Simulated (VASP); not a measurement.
# H2 in VASP: relaxation of the atoms with LDA

Aim: the relaxation of the atoms of H2 with LDA.

Everything below comes from runs of VASP 6.6.1. Logs are shortened: lines on timing, memory, paths and dates and some standing lists are left out, and cuts for length are marked.

## (1) The cell of the first run

The cell holds a molecule in a box, 2 atoms: a = 10.000 Å, b = 10.500 Å, c = 11.000 Å, α = 90.00°, β = 90.00°, γ = 90.00°.

## (2) Relaxation of the atoms, LDA

The input, INCAR:

```
PREC = Accurate
ENCUT = 450
EDIFF = 1E-7
ISMEAR = 0
SIGMA = 0.01
LREAL = False
LASPH = True
NELM = 120
ALGO = Normal
ISIF = 2
LWAVE = False
LCHARG = False
GGA = CA
IBRION = 2
NSW = 100
EDIFFG = -0.003
GGA_COMPAT = False
NELMIN = 4
NELMDL = -8
```

The input, KPOINTS:

```
Automatic mesh
0
Gamma
  1 1 1
```

The input, POSCAR:

```
H
1.0
   10.0000000000      0.0000000000      0.0000000000
    0.0000000000     10.5000000000      0.0000000000
    0.0000000000      0.0000000000     11.0000000000
H
2
Direct
    0.0000000000      0.0000000000      0.0000000000
    0.0000000000      0.0000000000      0.0681818182
```

Potentials or basis: VASP PAW LDA potentials, release 64 (H).

Command:

```console
$ cat potpaw_LDA.64/H/POTCAR > POTCAR
$ mpirun -np 1 vasp_gam > vasp.out
```

OUTCAR:

```text
PREC = Accurate
   ENCUT = 450
   EDIFF = 1E-7
   ISMEAR = 0
   LREAL = False
   LASPH = True
   NELM = 120
   ISIF = 2
   GGA = CA
   IBRION = 2
   NSW = 100
   EDIFFG = -0.003
   NELMIN = 4
   NELMDL = -8

 ion  position               nearest neighbor table
   1  0.000  0.000  0.000-   2 0.75
   2  0.000  0.000  0.068-   1 0.75

  LATTYP: Found a simple orthorhombic cell.
 ALAT       =    10.0000000000
 B/A-ratio  =     1.0500000000
 C/A-ratio  =     1.1000000000

  Lattice vectors:

 A1 = (  10.0000000000,   0.0000000000,   0.0000000000)
 A2 = (   0.0000000000,  10.5000000000,   0.0000000000)
 A3 = (   0.0000000000,   0.0000000000,  11.0000000000)

Analysis of symmetry for initial positions (statically):
=====================================================================
 Subroutine PRICEL returns:
 Original cell was already a primitive cell.

 Routine SETGRP: Setting up the symmetry group for a
 simple orthorhombic supercell.

 Subroutine GETGRP returns: Found  8 space group operations
 (whereof  4 operations were pure point group operations)
 out of a pool of  8 trial point group operations.

The static configuration has the point symmetry C_2v.
 The point group associated with its full space group is D_2h.

Analysis of symmetry for dynamics (positions and initial velocities):
=====================================================================
 Subroutine PRICEL returns:
 Original cell was already a primitive cell.

 Routine SETGRP: Setting up the symmetry group for a
 simple orthorhombic supercell.

 Subroutine GETGRP returns: Found  8 space group operations
 (whereof  4 operations were pure point group operations)
 out of a pool of  8 trial point group operations.

The dynamic configuration has the point symmetry C_2v.
 The point group associated with its full space group is D_2h.

 Subroutine INISYM returns: Found  8 space group operations
 (whereof  4 operations are pure point group operations),
 and found     1 'primitive' translations

----------------------------------------------------------------------------------------

                                     Primitive cell

  volume of cell :    1155.0000

  direct lattice vectors                    reciprocal lattice vectors
    10.000000000  0.000000000  0.000000000     0.100000000  0.000000000  0.000000000
     0.000000000 10.500000000  0.000000000     0.000000000  0.095238095  0.000000000
     0.000000000  0.000000000 11.000000000     0.000000000  0.000000000  0.090909091

  length of vectors
    10.000000000 10.500000000 11.000000000     0.100000000  0.095238095  0.090909091

  position of ions in fractional coordinates (direct lattice)
     0.000000000  0.000000000  0.000000000
     0.000000000  0.000000000  0.068181818

  ion indices of the primitive-cell ions
   primitive index   ion index
                 1           1
                 2           2

----------------------------------------------------------------------------------------

 KPOINTS: Automatic mesh

Automatic generation of k-mesh.
 Grid dimensions read from file:
 generate k-points for:    1    1    1

 Generating k-lattice:

  Cartesian coordinates                     Fractional coordinates (reciprocal lattice)
     0.100000000  0.000000000  0.000000000     1.000000000  0.000000000  0.000000000
     0.000000000  0.095238095  0.000000000     0.000000000  1.000000000  0.000000000
     0.000000000  0.000000000  0.090909091     0.000000000  0.000000000  1.000000000

  Length of vectors
     0.100000000  0.095238095  0.090909091

  Shift w.r.t. Gamma in fractional coordinates (k-lattice)
     0.000000000  0.000000000  0.000000000

 Subroutine IBZKPT returns following result:
 ===========================================

 Found      1 irreducible k-points:

 Following reciprocal coordinates:
            Coordinates               Weight
  0.000000  0.000000  0.000000      1.000000
   k-points           NKPTS =      1   k-points in BZ     NKDIM =      1   number of bands    NBANDS=      5
   number of dos      NEDOS =    301   number of ions     NIONS =      2
   total plane-waves  NPLWV = 448000
   dimension x,y,z NGX =    70 NGY =   80 NGZ =   80
   dimension x,y,z NGXF=   140 NGYF=  160 NGZF=  160
   ions per type =               2
   NGX,Y,Z   is equivalent  to a cutoff of  11.64, 12.67, 12.09 a.u.
   NGXF,Y,Z  is equivalent  to a cutoff of  23.27, 25.33, 24.18 a.u.
 SYSTEM =  unknown system
   PREC   = accura    normal or accurate (medium, high low for compatibility)
   ISTART =      0    job   : 0-new  1-cont  2-samecut
   ICHARG =      2    charge: 1-file 2-atom 10-const
   ISPIN  =      1    spin polarized calculation?
   LNONCOLLINEAR =      F non collinear calculations
   LSORBIT =      F    spin-orbit coupling
   LASPH  =      T    aspherical Exc in radial PAW
   ENCUT  =  450.0 eV  33.07 Ry    5.75 a.u.  17.30 18.16 19.03*2*pi/ulx,y,z
   NELM   =    120;   NELMIN=  4; NELMDL= -8     # of ELM steps
   EDIFF  = 0.1E-06   stopping-criterion for ELM
   LREAL  =      F    real-space projection
   EDIFFG = -.3E-02   stopping-criterion for IOM
   NSW    =    100    number of steps for IOM
   IBRION =      2    ionic relax: 0-MD 1-quasi-New 2-CG
   NFREE  =      1    steps in history (QN), initial steepest desc. (CG)
   ISIF   =      2    stress and relaxation
   ISYM   =      2    0-nonsym 1-usesym 2-fastsym
   POTIM  = 0.5000    time-step for ionic-motion
   TEBEG  =    0.0;   TEEND  =   0.0 temperature during run
   PSTRESS=    0.0 pullay stress
   NELECT =       2.0000    total number of electrons
   NUPDOWN=      -1.0000    fix difference up-down
   EMIN   =  10.00;   EMAX   =-10.00  energy-range for DOS
   EFERMI =   0.00;   METHOD = LEGACY
   ISMEAR =     0;   SIGMA  =   0.01  broadening in eV -4-tet -1-fermi 0-gaus
   EFERMI_NEDOS =   21; number of points for ismear=-14 and -15
   IALGO  =     38    algorithm
   IMIX   =      4    mixing-type and parameters
     AMIX     =   0.40;   BMIX     =  1.00
     AMIX_MAG =   1.60;   BMIX_MAG =  1.00
  volume/ion in A,a.u.               =     577.50      3897.16
  Fermi-wavevector in a.u.,A,eV,Ry     =   0.196588  0.371498  0.525823  0.038647
  Thomas-Fermi vector in A             =   0.945437
   LORBIT       =      0    0 simple, 1 ext, 2 COOP (PROOUT), +10 PAW based schemes
   GGA     = CA    functional components
   LHFCALC =     F    Hartree Fock is set to
   AEXX    =    0.0000 exact exchange contribution
   IVDW    =     0    specifies the selected vdW correction
   LEPSILON=     F    determine dielectric tensor
   LRPA    =     F    only Hartree local field effects (RPA)
 conjugate gradient relaxation of ions
 non-spin polarized calculation
 Gauss-broadening in eV      SIGMA  =   0.01
  energy-cutoff  :      450.00
  volume of cell :     1155.00
 maximum number of plane-waves:     12503
 NGX is ok and might be reduce to    70

--------------------------------------- Ionic step        1  -------------------------------------------

 number of electron       2.0000000 magnetization

 Free energy of the ion-electron system (eV)
  ---------------------------------------------------
  ext. energy  EPLUGINS =         0.00000000
  ---------------------------------------------------
  free energy    TOTEN  =        -6.68934742 eV

  energy without entropy =       -6.68934742  energy(sigma->0) =       -6.68934742

------------------------ aborting loop because EDIFF is reached ----------------------------------------

  FORCE on cell =-STRESS in cart. coord.  units (eV):
  Direction    XX          YY          ZZ          XY          YZ          ZX
  --------------------------------------------------------------------------------------
  -------------------------------------------------------------------------------------
  Total       -0.0659069     -0.0655767      0.3262507      0.0000000      0.0000000      0.0000000
  in kB       -0.0914238     -0.0909658      0.4525640      0.0000000      0.0000000      0.0000000
  external PRESSURE =       0.0900581 kB  Pullay stress =       0.0000000 kB
[... 21 lines left out ...]
  energy  without entropy=       -6.6893474173  energy(sigma->0) =       -6.68934742

--------------------------------------- Ionic step        2  -------------------------------------------

 number of electron       2.0000001 magnetization

 E-fermi :  -9.8906     XC(G=0):  -0.3259

 val. band max:       -9.9553369737   @ k =   0.0000   0.0000   0.0000
 cond. band min:      -0.1247446445   @ k =   0.0000   0.0000   0.0000
 fundamental gap:      9.8305923292
 Fermi energy:        -9.8905921209

 k-point     1 :       0.0000    0.0000    0.0000
  band No.  band energies     occupation
      1      -9.9553      2.00000
      2      -0.1247      0.00000
      3       0.1706      0.00000
      4       0.8947      0.00000
      5       0.9875      0.00000

------------------------ aborting loop because EDIFF is reached ----------------------------------------

  FORCE on cell =-STRESS in cart. coord.  units (eV):
  Direction    XX          YY          ZZ          XY          YZ          ZX
  --------------------------------------------------------------------------------------
  -------------------------------------------------------------------------------------
  Total       -0.0631158     -0.0627370     -0.9124447      0.0000000      0.0000000      0.0000000
  in kB       -0.0875521     -0.0870267     -1.2657127      0.0000000      0.0000000      0.0000000
  external PRESSURE =      -0.4800972 kB  Pullay stress =       0.0000000 kB
[... 21 lines left out ...]
  energy  without entropy=       -6.6739585398  energy(sigma->0) =       -6.67395854

--------------------------------------- Ionic step        3  -------------------------------------------

 number of electron       2.0000000 magnetization

 Free energy of the ion-electron system (eV)
  ---------------------------------------------------
  ext. energy  EPLUGINS =         0.00000000
  ---------------------------------------------------
  free energy    TOTEN  =        -6.69369289 eV

  energy without entropy =       -6.69369289  energy(sigma->0) =       -6.69369289

 E-fermi : -10.0532     XC(G=0):  -0.3159

 val. band max:      -10.1190583671   @ k =   0.0000   0.0000   0.0000
 cond. band min:      -0.1197930556   @ k =   0.0000   0.0000   0.0000
 fundamental gap:      9.9992653115
 Fermi energy:       -10.0532441189

 k-point     1 :       0.0000    0.0000    0.0000
  band No.  band energies     occupation
      1     -10.1191      2.00000
      2      -0.1198      0.00000
      3       0.2928      0.00000
      4       0.9103      0.00000
      5       1.0045      0.00000

------------------------ aborting loop because EDIFF is reached ----------------------------------------

  FORCE on cell =-STRESS in cart. coord.  units (eV):
  Direction    XX          YY          ZZ          XY          YZ          ZX
  --------------------------------------------------------------------------------------
  -------------------------------------------------------------------------------------
  Total       -0.0650331     -0.0647189     -0.0822373      0.0000000      0.0000000      0.0000000
  in kB       -0.0902117     -0.0897759     -0.1140768      0.0000000      0.0000000      0.0000000
  external PRESSURE =      -0.0980215 kB  Pullay stress =       0.0000000 kB
[... 17 lines left out ...]
  FREE ENERGIE OF THE ION-ELECTRON SYSTEM (eV)
  ---------------------------------------------------
  free  energy   TOTEN  =        -6.6936928926 eV

  energy  without entropy=       -6.6936928926  energy(sigma->0) =       -6.69369289

 reached required accuracy - stopping structural energy minimisation
```

Run time: 45 s. Hardware: 1 thread of Intel Xeon (Emerald Rapids), shared host; peak memory 0.56 GiB.

Results:

```yaml
Free_energy: -6.6937 eV
Energy_gained_by_relaxing: 2.2 meV/atom
Ionic_steps: 3
Gap_between_the_frontier_levels: 10.00 eV
```

The path:
| step | energy change (eV) | largest force (eV/Å) | pressure (GPa) |
| --- | --- | --- | --- |
| 1 | 0.0000 | 0.5457 | 0.01 |
| 2 | 0.0154 | 1.0432 | -0.05 |
| 3 | -0.0043 | 0.0012 | -0.01 |

Final structure:
```cif
data_structure
_symmetry_space_group_name_H-M 'P 1'
_symmetry_Int_Tables_number 1
_cell_length_a 10.0000
_cell_length_b 10.5000
_cell_length_c 11.0000
_cell_angle_alpha 90.000
_cell_angle_beta 90.000
_cell_angle_gamma 90.000
_cell_volume 1155.00
loop_
_atom_site_label
_atom_site_type_symbol
_atom_site_fract_x
_atom_site_fract_y
_atom_site_fract_z
_atom_site_occupancy
H1 H 0.00000 0.00000 0.99926 1
H2 H 0.00000 0.00000 0.06892 1
```
